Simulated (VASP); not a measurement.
The system is NdZrS2.

```
Nd Zr S
1.0
     4.71610    0.00000    0.00000
    -2.35805    4.08426    0.00000
     0.00000    0.00000    5.83805
Nd Zr S
1 1 2
Direct
  0.00000 0.00000 0.50000
  0.00000 0.00000 0.00000
  0.33333 0.66667 0.50000
  0.66667 0.33333 0.50000
```

The cell was generated, and may not be a known phase.

| Item | Value |
| --- | --- |
| Program | VASP 6.6.1 |
| Task | relaxation of cell and atoms |
| Functional | PBE |
| Potentials or basis | VASP PAW PBE potentials, release 64 (Nd_3, Zr_sv, S), 4f in core |
| Cutoff | 500 eV |
| k mesh | 5 × 5 × 4 |
| Occupations | gaussian, width 0.2 eV |
| Spin | no spin polarisation |

At the start: pressure 7.6 GPa; volume 28.11 Å³/atom.

**Question.** Where does the relaxation end?

**Answer.** Over 5 steps the energy falls by 99.2 meV/atom and the volume is 31.84 Å³/atom (+13.3 %); space group P6/mmm (No. 191, to 0.1 Å) before and after.

Step by step:
| step | energy change (eV) | largest force (eV/Å) | pressure (GPa) | volume (Å³) |
| --- | --- | --- | --- | --- |
| 1 | 0.0000 | 0.0000 | 7.57 | 112.45 |
| 2 | -0.3211 | 0.0000 | -2.53 | 135.30 |
| 3 | -0.3951 | 0.0000 | -0.12 | 127.49 |
| 4 | -0.3950 | 0.0000 | -0.23 | 127.81 |
| 5 | -0.3968 | 0.0000 | -0.18 | 127.37 |

Final structure:
```cif
data_structure
_symmetry_space_group_name_H-M 'P 1'
_symmetry_Int_Tables_number 1
_cell_length_a 4.9980
_cell_length_b 4.9980
_cell_length_c 5.8874
_cell_angle_alpha 90.000
_cell_angle_beta 90.000
_cell_angle_gamma 120.000
_cell_volume 127.37
loop_
_atom_site_label
_atom_site_type_symbol
_atom_site_fract_x
_atom_site_fract_y
_atom_site_fract_z
_atom_site_occupancy
Nd1 Nd 0.00000 0.00000 0.50000 1
Zr1 Zr 0.00000 0.00000 0.00000 1
S1 S 0.33333 0.66667 0.50000 1
S2 S 0.66667 0.33333 0.50000 1
```

Caveat: the highest band is partly filled, so the run has too few bands; an odd number of electrons without spin polarisation forces a metal; a magnetic or distorted state may lie lower; the run has no spin polarisation.

The PBE cell relaxation behind this (4 atoms in its input) needed 2.5 min of wall time on one MPI rank of AMD EPYC 9R45 (Zen 5). The command was `mpirun -np 1 vasp_std > vasp.out`. The host was shared with other jobs.
